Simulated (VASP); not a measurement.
Write the native input for VASP 6.6.1 that does the following.

* Task: single point
* Functional: LDA
* Potentials or basis: VASP PAW LDA potentials, release 64 (Cu, O)
* Cutoff: 600 eV
* k mesh: 7 × 7 × 4
* Occupations: methfessel-paxton, width 0.1 eV
* Spin: no spin polarisation
* Dipole correction: no
* Further INCAR settings: ALGO = Normal; EDIFF = 1e-06; NBANDS = 25

The structure of CuO lies in POSCAR:

```
CuO
1.0
    2.3418500000     -1.7113000000      0.0000000000
    2.3418500000      1.7113000000      0.0000000000
   -0.8500270000      0.0000000000      5.0578690000
Cu O
2 2
Direct
    0.0000000000      0.5000000000      0.0000000000
    0.5000000000      0.0000000000      0.5000000000
    0.5816000000      0.4184000000      0.2500000000
    0.4184000000      0.5816000000      0.7500000000
```

One way to write it, as run:

INCAR

```
SYSTEM = CuO
ALGO = Normal
EDIFF = 1E-6
ENCUT = 600
GGA_COMPAT = .False.
ISIF = 2
ISMEAR = 1
LASPH = .True.
LCHARG = .False.
LREAL = .False.
LWAVE = .False.
NBANDS = 25
NELM = 120
PREC = Accurate
SIGMA = 0.1
```

KPOINTS

```
k-points
0
Gamma
  7 7 4
  0 0 0
```

Potentials or basis: VASP PAW LDA potentials, release 64 (Cu, O).

Run with:

```bash
$ cat potpaw_LDA.64/Cu/POTCAR potpaw_LDA.64/O/POTCAR > POTCAR
$ mpirun -np 1 vasp_std > vasp.out
```

It gave:

The pressure is -8.9 GPa, the largest force is 0.454 eV/Å and the band gap on the k mesh is zero (bands 17 and 18 overlap by 0.65 eV).

Caveat: the stress differs along the axes, from -12 to -5 GPa; semilocal functionals often make such compounds metallic where correlation or magnetic order opens a gap, which also shifts bond lengths.

It took 48 s on 1 thread of Intel(R) Xeon(R) Processor (Emerald Rapids) (shared host), peak memory 0.19 GiB.
